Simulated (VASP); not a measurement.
# N (P6_3/mmc) in VASP: a series of runs

The runs below take N through single point, with LDA.

Program: VASP 6.6.1. These are calculated values, not measurements. Logs are shortened: lines on timing, memory, paths and dates and some standing lists are left out, and cuts for length are marked.

**1. The cell of the first run**

It takes space group P6_3/mmc (No. 194, hexagonal). The conventional cell has a = 3.629 Å, b = 3.629 Å, c = 5.419 Å, α = 90.00°, β = 90.00°, γ = 120.00°. N (site symmetry -6m2) has 12 N at 3.43 to 3.63 Å within 4.5 Å.

**2. Single point, LDA (strain +0.000 along x and y, -0.080 along z)**

INCAR reads:

```
SYSTEM = N
PREC = Accurate
ENCUT = 520
EDIFF = 1E-6
ISMEAR = 0
SIGMA = 0.15
LREAL = .False.
LASPH = .True.
NELM = 100
ALGO = Normal
ISIF = 2
LWAVE = .False.
LCHARG = .False.
GGA = CA
NBANDS = 12
```

KPOINTS reads:

```
Automatic mesh
0
Gamma
  15 15 8
  0 0 0
```

POSCAR reads:

```
N
1.0
    3.6290016496      0.0000000000      0.0000000000
   -1.8145008248      3.1428076190      0.0000000000
    0.0000000000      0.0000000000      5.4188000000
N
2
Direct
    0.3333333333      0.6666666667      0.2500000000
    0.6666666667      0.3333333333      0.7500000000
```

Potentials or basis: VASP PAW LDA potentials, release 64 (N).

The run is started by

```console
$ cat potpaw_LDA.64/N/POTCAR > POTCAR
$ mpirun -np 1 vasp_std > vasp.out
```

OUTCAR:

```text
SYSTEM = N
   PREC = Accurate
   ENCUT = 520
   EDIFF = 1E-6
   ISMEAR = 0
   LREAL = .False.
   LASPH = .True.
   NELM = 100
   ISIF = 2
   GGA = CA

 ion  position               nearest neighbor table
   1  0.333  0.667  0.250-
   2  0.667  0.333  0.750-

  LATTYP: Found a hexagonal cell.
 ALAT       =     3.6290016496
 C/A-ratio  =     1.4931930385

  Lattice vectors:

 A1 = (   3.6290016496,   0.0000000000,   0.0000000000)
 A2 = (  -1.8145008248,   3.1428076190,   0.0000000000)
 A3 = (   0.0000000000,   0.0000000000,   5.4188000000)

Analysis of symmetry for initial positions (statically):
=====================================================================
 Subroutine PRICEL returns:
 Original cell was already a primitive cell.

 Routine SETGRP: Setting up the symmetry group for a
 hexagonal supercell.

 Subroutine GETGRP returns: Found 24 space group operations
 (whereof 12 operations were pure point group operations)
 out of a pool of 24 trial point group operations.

The static configuration has the point symmetry D_3d.
 The point group associated with its full space group is D_6h.

Analysis of symmetry for dynamics (positions and initial velocities):
=====================================================================
 Subroutine PRICEL returns:
 Original cell was already a primitive cell.

 Routine SETGRP: Setting up the symmetry group for a
 hexagonal supercell.

 Subroutine GETGRP returns: Found 24 space group operations
 (whereof 12 operations were pure point group operations)
 out of a pool of 24 trial point group operations.

The dynamic configuration has the point symmetry D_3d.
 The point group associated with its full space group is D_6h.

 Subroutine INISYM returns: Found 24 space group operations
 (whereof 12 operations are pure point group operations),
 and found     1 'primitive' translations

----------------------------------------------------------------------------------------

                                     Primitive cell

  volume of cell :      61.8028

  direct lattice vectors                    reciprocal lattice vectors
     3.629001650  0.000000000  0.000000000     0.275557880  0.159093416  0.000000000
    -1.814500825  3.142807619  0.000000000     0.000000000  0.318186832  0.000000000
     0.000000000  0.000000000  5.418800000     0.000000000  0.000000000  0.184542703

  length of vectors
     3.629001650  3.629001650  5.418800000     0.318186832  0.318186832  0.184542703

  position of ions in fractional coordinates (direct lattice)
     0.333333333  0.666666667  0.250000000
     0.666666667  0.333333333  0.750000000

  ion indices of the primitive-cell ions
   primitive index   ion index
                 1           1
                 2           2

----------------------------------------------------------------------------------------

 KPOINTS: Automatic mesh

Automatic generation of k-mesh.
 Grid dimensions read from file:
 generate k-points for:   15   15    8

 Generating k-lattice:

  Cartesian coordinates                     Fractional coordinates (reciprocal lattice)
     0.018370525  0.010606228  0.000000000     0.066666667  0.000000000  0.000000000
     0.000000000  0.021212455  0.000000000     0.000000000  0.066666667  0.000000000
     0.000000000  0.000000000  0.023067838     0.000000000  0.000000000  0.125000000

  Length of vectors
     0.021212455  0.021212455  0.023067838

  Shift w.r.t. Gamma in fractional coordinates (k-lattice)
     0.000000000  0.000000000  0.000000000

 Subroutine IBZKPT returns following result:
 ===========================================

 Found    135 irreducible k-points:

 Following reciprocal coordinates:
            Coordinates               Weight
  0.000000  0.000000  0.000000      1.000000
  0.066667  0.000000  0.000000      6.000000
  0.133333  0.000000  0.000000      6.000000
  0.200000  0.000000  0.000000      6.000000
  0.266667  0.000000  0.000000      6.000000
  0.333333  0.000000  0.000000      6.000000
[... 16 lines left out ...]
  0.333333  0.200000  0.000000     12.000000
  0.400000  0.200000  0.000000      6.000000
 [... further k-points ...]
   k-points           NKPTS =    135   k-points in BZ     NKDIM =    135   number of bands    NBANDS=     12
   number of dos      NEDOS =    301   number of ions     NIONS =      2
   total plane-waves  NPLWV =  31360
   dimension x,y,z NGX =    28 NGY =   28 NGZ =   40
   dimension x,y,z NGXF=    56 NGYF=   56 NGZF=   80
   ions per type =               2
   NGX,Y,Z   is equivalent  to a cutoff of  12.83, 12.83, 12.27 a.u.
   NGXF,Y,Z  is equivalent  to a cutoff of  25.65, 25.65, 24.54 a.u.
 SYSTEM =  N
   PREC   = accura    normal or accurate (medium, high low for compatibility)
   ISTART =      0    job   : 0-new  1-cont  2-samecut
   ICHARG =      2    charge: 1-file 2-atom 10-const
   ISPIN  =      1    spin polarized calculation?
   LNONCOLLINEAR =      F non collinear calculations
   LSORBIT =      F    spin-orbit coupling
   LASPH  =      T    aspherical Exc in radial PAW
   ENCUT  =  520.0 eV  38.22 Ry    6.18 a.u.   6.75  6.75 10.08*2*pi/ulx,y,z
   NELM   =    100;   NELMIN=  2; NELMDL= -5     # of ELM steps
   EDIFF  = 0.1E-05   stopping-criterion for ELM
   LREAL  =      F    real-space projection
   EDIFFG = 0.1E-04   stopping-criterion for IOM
   NSW    =      0    number of steps for IOM
   IBRION =     -1    ionic relax: 0-MD 1-quasi-New 2-CG
   NFREE  =      0    steps in history (QN), initial steepest desc. (CG)
   ISIF   =      2    stress and relaxation
   ISYM   =      2    0-nonsym 1-usesym 2-fastsym
   POTIM  = 0.5000    time-step for ionic-motion
   TEBEG  =    0.0;   TEEND  =   0.0 temperature during run
   PSTRESS=    0.0 pullay stress
   NELECT =      10.0000    total number of electrons
   NUPDOWN=      -1.0000    fix difference up-down
   EMIN   =  10.00;   EMAX   =-10.00  energy-range for DOS
   EFERMI =   0.00;   METHOD = LEGACY
   ISMEAR =     0;   SIGMA  =   0.15  broadening in eV -4-tet -1-fermi 0-gaus
   EFERMI_NEDOS =   21; number of points for ismear=-14 and -15
   IALGO  =     38    algorithm
   IMIX   =      4    mixing-type and parameters
     AMIX     =   0.40;   BMIX     =  1.00
     AMIX_MAG =   1.60;   BMIX_MAG =  1.00
  volume/ion in A,a.u.               =      30.90       208.53
  Fermi-wavevector in a.u.,A,eV,Ry     =   0.892083  1.685793 10.827691  0.795813
  Thomas-Fermi vector in A             =   2.013987
   LORBIT       =      0    0 simple, 1 ext, 2 COOP (PROOUT), +10 PAW based schemes
   GGA     = CA    functional components
   LHFCALC =     F    Hartree Fock is set to
   AEXX    =    0.0000 exact exchange contribution
   IVDW    =     0    specifies the selected vdW correction
   LEPSILON=     F    determine dielectric tensor
   LRPA    =     F    only Hartree local field effects (RPA)
 non-spin polarized calculation
 Gauss-broadening in eV      SIGMA  =   0.15
  energy-cutoff  :      520.00
  volume of cell :       61.80
 maximum number of plane-waves:      1684
 NGX is ok and might be reduce to    28

 number of electron      10.0000000 magnetization

 Free energy of the ion-electron system (eV)
  ---------------------------------------------------
  ext. energy  EPLUGINS =         0.00000000
  ---------------------------------------------------
  free energy    TOTEN  =        -2.52537747 eV

  energy without entropy =       -2.42703849  energy(sigma->0) =       -2.47620798

 E-fermi :  -4.9114     XC(G=0):  -6.8313

 val. band max:       -4.9149669296   @ k =   0.4000   0.0667   0.3750
 cond. band min:      -4.9084113870   @ k =   0.2667   0.1333   0.2500
 fundamental gap:      0.0065555426
 Fermi energy:        -4.9114080458

 k-point     1 :       0.0000    0.0000    0.0000
  band No.  band energies     occupation
      1     -16.6496      2.00000
      2     -16.1068      2.00000
      3      -6.0059      2.00000
      4      -4.6586      0.01714
      5      -4.6586      0.01714
      6      -4.4330      0.00001
      7      -4.4330      0.00001
      8      -4.2821      0.00000
      9       2.1624      0.00000
     10       5.9965      0.00000
     11       7.1118      0.00000
     12      12.1694      0.00000

 k-point     2 :       0.0667    0.0000    0.0000
  band No.  band energies     occupation
      1     -16.6356      2.00000
      2     -16.1028      2.00000
      3      -5.9826      2.00000
      4      -4.7067      0.05361
      5      -4.6751      0.02588
      6      -4.4878      0.00007
      7      -4.4344      0.00001
      8      -4.2921      0.00000
      9       2.2661      0.00000
     10       6.0841      0.00000
     11       7.1102      0.00000
     12      11.3462      0.00000

 k-point     3 :       0.1333    0.0000    0.0000
  band No.  band energies     occupation
      1     -16.5951      2.00000
      2     -16.0919      2.00000
      3      -5.9143      2.00000
      4      -4.8462      0.53874
      5      -4.7193      0.07015
      6      -4.6309      0.00819
      7      -4.4408      0.00001
      8      -4.3222      0.00000
      9       2.5600      0.00000
     10       6.3312      0.00000
     11       7.1076      0.00000
     12      10.2365      0.00000
[... 286 lines left out ...]
 k-point    23 :       0.3333    0.2000    0.0000
  band No.  band energies     occupation
      1     -16.2242      2.00000
      2     -16.0793      2.00000
      3      -5.6641      2.00000
      4      -5.3165      1.99987
      5      -5.1965      1.99281
      6      -5.1115      1.94071
      7      -4.7498      0.12757
      8      -4.7323      0.09121
      9       5.4271      0.00000
     10       6.6630      0.00000
     11       7.3234      0.00000
     12       7.5119      0.00000

 k-point    24 :       0.4000    0.2000    0.0000
  band No.  band energies     occupation
      1     -16.1972      2.00000
      2     -16.0905      2.00000
      3      -5.6981      2.00000
      4      -5.2900      1.99964
      5      -5.1736      1.98656
      6      -5.1306      1.96126
      7      -4.8034      0.30845
      8      -4.7461      0.11905
      9       5.7975      0.00000
     10       6.3265      0.00000
     11       7.3553      0.00000
     12       7.4831      0.00000

 [... further k-points ...]

------------------------ aborting loop because EDIFF is reached ----------------------------------------

  FORCE on cell =-STRESS in cart. coord.  units (eV):
  Direction    XX          YY          ZZ          XY          YZ          ZX
  --------------------------------------------------------------------------------------
  -------------------------------------------------------------------------------------
  Total       -3.5607604     -3.5607604     -4.6467537      0.0000000      0.0000000     -0.0000000
  in kB      -92.3092548    -92.3092548   -120.4625776      0.0000000      0.0000000     -0.0000000
  external PRESSURE =    -101.6936957 kB  Pullay stress =       0.0000000 kB

 VOLUME and BASIS-vectors are now :
 -----------------------------------------------------------------------------
  energy-cutoff  :      520.00
  volume of cell :       61.80
      direct lattice vectors                 reciprocal lattice vectors
     3.629001650  0.000000000  0.000000000     0.275557880  0.159093416  0.000000000
    -1.814500825  3.142807619  0.000000000     0.000000000  0.318186832  0.000000000
     0.000000000  0.000000000  5.418800000     0.000000000  0.000000000  0.184542703

 POSITION                                       TOTAL-FORCE (eV/Angst)
 -----------------------------------------------------------------------------------
     -0.00000      2.09521      1.35470         0.000000     -0.000000      0.000000
      1.81450      1.04760      4.06410        -0.000000      0.000000      0.000000
 -----------------------------------------------------------------------------------
    total drift:                               -0.000000      0.000000      0.000000

  FREE ENERGIE OF THE ION-ELECTRON SYSTEM (eV)
  ---------------------------------------------------
  free  energy   TOTEN  =        -2.5253774694 eV

  energy  without entropy=       -2.4270384933  energy(sigma->0) =       -2.47620798
```

It took 31 s on 1 thread of Intel Xeon Platinum 8488C (Sapphire Rapids), shared host; peak memory 0.19 GiB.

Results:

```
Free energy            : -2.5254 eV
Pressure               : -10.2 GPa
Band gap on the k mesh : zero (bands 5 and 6 overlap by 0.73 eV)
```

Caveat: the cell differs from its parent crystal (strain +0.000 along x and y, -0.080 along z); the cell stands under tension; the nearest neighbours stand farther apart than a usual bond.

**3. Single point, LDA (strain -0.040 along x and y, +0.000 along z)**

INCAR reads:

```
PREC = Accurate ; ENCUT = 520
EDIFF = 1E-6 ; ISMEAR = 0
SIGMA = 0.15 ; LREAL = False
LASPH = True ; NELM = 100
ALGO = Normal ; ISIF = 2
LWAVE = False ; LCHARG = True
GGA = CA ; LELF = True
LVHAR = True ; NBANDS = 12
```

KPOINTS reads:

```
Automatic mesh
0
Gamma
  15 15 8
```

POSCAR reads:

```
N
1.0
    3.4838415837      0.0000000000      0.0000000000
   -1.7419207918      3.0170953142      0.0000000000
    0.0000000000      0.0000000000      5.8900000000
N
2
Direct
    0.3333333333      0.6666666667      0.2500000000
    0.6666666667      0.3333333333      0.7500000000
```

Potentials or basis: VASP PAW LDA potentials, release 64 (N).

The run is started by

```console
$ cat potpaw_LDA.64/N/POTCAR > POTCAR
$ mpirun -np 1 vasp_std > vasp.out
```

It took 35 s on 1 thread of Intel Xeon Platinum 8488C (Sapphire Rapids), shared host; peak memory 0.2 GiB.

Results (log left out):

- Free energy: -2.4934 eV
- Pressure: -10.1 GPa
- Band gap on the k mesh: zero (bands 5 and 6 overlap by 0.91 eV)

Stress tensor (GPa, compression positive):
```
-10.54   0.00   0.00
  0.00 -10.54   0.00
  0.00   0.00  -9.25
```

Levels at points of the mesh, in eV from the Fermi level:
```csv
k point,band 1,band 2,band 3,band 4,band 5,band 6,band 7,band 8,band 9,band 10
"(0.00, 0.00, 0.00)",-11.74,-11.35,-1.10,0.41,0.41,0.47,0.54,0.54,7.06,10.90
"(0.00, 0.00, 0.50)",-11.55,-11.55,-0.38,-0.38,0.47,0.47,0.47,0.47,8.44,8.44
```

Caveat: the cell differs from its parent crystal (strain -0.040 along x and y, +0.000 along z); the cell stands under tension; the nearest neighbours stand farther apart than a usual bond.

**4. Single point, LDA (strain -0.040 along x and y, +0.040 along z)**

INCAR reads:

```
SYSTEM = N
ALGO = Normal
EDIFF = 1E-6
ENCUT = 520
ISIF = 2
ISMEAR = 0
LASPH = .TRUE.
LCHARG = .FALSE.
LREAL = .FALSE.
LWAVE = .FALSE.
NBANDS = 12
NELM = 60
PREC = Accurate
SIGMA = 0.15
```

KPOINTS reads:

```
k-points
0
G
  15 15 8
  0 0 0
```

POSCAR: that of step 3 with these lines changed.

```diff
@@ -4,3 +4,3 @@
    -1.7419207918      3.0170953142      0.0000000000
-    0.0000000000      0.0000000000      5.8900000000
+    0.0000000000      0.0000000000      6.1256000000
 N
```

Potentials or basis: VASP PAW LDA potentials, release 64 (N).

The run is started by

```console
$ cat potpaw_LDA.64/N/POTCAR > POTCAR
$ mpirun -np 1 vasp_std > vasp.out
```

OUTCAR:

```text
SYSTEM = N
   EDIFF = 1E-6
   ENCUT = 520
   ISIF = 2
   ISMEAR = 0
   LASPH = .TRUE.
   LREAL = .FALSE.
   NELM = 60
   PREC = Accurate

 ion  position               nearest neighbor table
   1  0.333  0.667  0.250-
   2  0.667  0.333  0.750-

  LATTYP: Found a hexagonal cell.
 ALAT       =     3.4838415837
 C/A-ratio  =     1.7582889040

  Lattice vectors:

 A1 = (   3.4838415837,   0.0000000000,   0.0000000000)
[... 547 lines left out ...]
     12       7.6570      0.00000

 [... further k-points ...]

------------------------ aborting loop because EDIFF is reached ----------------------------------------

  FORCE on cell =-STRESS in cart. coord.  units (eV):
  Direction    XX          YY          ZZ          XY          YZ          ZX
  --------------------------------------------------------------------------------------
  -------------------------------------------------------------------------------------
  Total       -4.0702141     -4.0702141     -3.0992720     -0.0000000      0.0000000      0.0000000
  in kB     -101.2818833   -101.2818833    -77.1212772     -0.0000000      0.0000000      0.0000000
  external PRESSURE =     -93.2283480 kB  Pullay stress =       0.0000000 kB

 VOLUME and BASIS-vectors are now :
 -----------------------------------------------------------------------------
  energy-cutoff  :      520.00
  volume of cell :       64.39
      direct lattice vectors                 reciprocal lattice vectors
     3.483841584  0.000000000  0.000000000     0.287039458  0.165722308  0.000000000
    -1.741920792  3.017095314  0.000000000     0.000000000  0.331444617  0.000000000
     0.000000000  0.000000000  6.125600000     0.000000000  0.000000000  0.163249314

 POSITION                                       TOTAL-FORCE (eV/Angst)
 -----------------------------------------------------------------------------------
     -0.00000      2.01140      1.53140         0.000000     -0.000000      0.000000
      1.74192      1.00570      4.59420        -0.000000      0.000000      0.000000
 -----------------------------------------------------------------------------------
    total drift:                                0.000000     -0.000000      0.000000

  FREE ENERGIE OF THE ION-ELECTRON SYSTEM (eV)
  ---------------------------------------------------
  free  energy   TOTEN  =        -2.3638716273 eV

  energy  without entropy=       -2.2629491207  energy(sigma->0) =       -2.31341037
```

OSZICAR:

```text
N       E                     dE             d eps       ncg     rms          rms(c)
DAV:   1     0.384577053786E+02    0.38458E+02   -0.42308E+03  3248   0.660E+02
DAV:   2    -0.520705587690E+00   -0.38978E+02   -0.38083E+02  5116   0.124E+02
DAV:   3    -0.243926879003E+01   -0.19186E+01   -0.18540E+01  4064   0.279E+01
DAV:   4    -0.245647753870E+01   -0.17209E-01   -0.17177E-01  3464   0.308E+00
DAV:   5    -0.245662867455E+01   -0.15114E-03   -0.15113E-03  3880   0.277E-01    0.156E+00
DAV:   6    -0.236836458100E+01    0.88264E-01   -0.13824E-01  3436   0.245E+00    0.409E-01
DAV:   7    -0.236321516268E+01    0.51494E-02   -0.17092E-02  3384   0.867E-01    0.211E-01
DAV:   8    -0.236386022652E+01   -0.64506E-03   -0.41479E-04  3708   0.158E-01    0.218E-02
DAV:   9    -0.236386419535E+01   -0.39688E-05   -0.37496E-06  3688   0.128E-02    0.100E-02
DAV:  10    -0.236387132950E+01   -0.71341E-05   -0.18196E-06  3300   0.979E-03    0.419E-03
DAV:  11    -0.236387162726E+01   -0.29776E-06   -0.18026E-07  2536   0.251E-03
   1 F= -.23638716E+01 E0= -.23134104E+01  d E =-.100923E+00
```

stdout:

```text
POSCAR found type information on POSCAR N
 POSCAR found :  1 types and       2 ions
 scaLAPACK will be used
 LDA part: xc-table for (Slater(with rela. corr.)+CA(PZ))
 , standard interpolation
 POSCAR, INCAR and KPOINTS ok, starting setup
 FFT: planning ... GRIDC
 FFT: planning ... GRID_SOFT
 FFT: planning ... GRID
 WAVECAR not read
 entering main loop
```

It took 34 s on 1 thread of Intel Xeon Platinum 8488C (Sapphire Rapids), shared host; peak memory 0.2 GiB.

What came out:

```yaml
Free_energy: -2.3639 eV
Pressure: -9.3 GPa
Band_gap_on_the_k_mesh: zero (bands 5 and 6 overlap by 0.91 eV)
```

Stress tensor (GPa, compression positive):
```
-10.13   0.00   0.00
  0.00 -10.13   0.00
  0.00   0.00  -7.71
```

Levels at points of the mesh, in eV from the Fermi level:
```csv
k point,band 1,band 2,band 3,band 4,band 5,band 6,band 7,band 8,band 9,band 10
"(0.00, 0.00, 0.00)",-11.69,-11.38,-1.01,0.39,0.43,0.43,0.53,0.53,6.93,10.74
"(0.00, 0.00, 0.50)",-11.54,-11.54,-0.37,-0.37,0.48,0.48,0.48,0.48,8.24,8.24
```

Caveat: the cell differs from its parent crystal (strain -0.040 along x and y, +0.040 along z); the cell stands under tension; the nearest neighbours stand farther apart than a usual bond.

(Continued in part 2 of 2.)
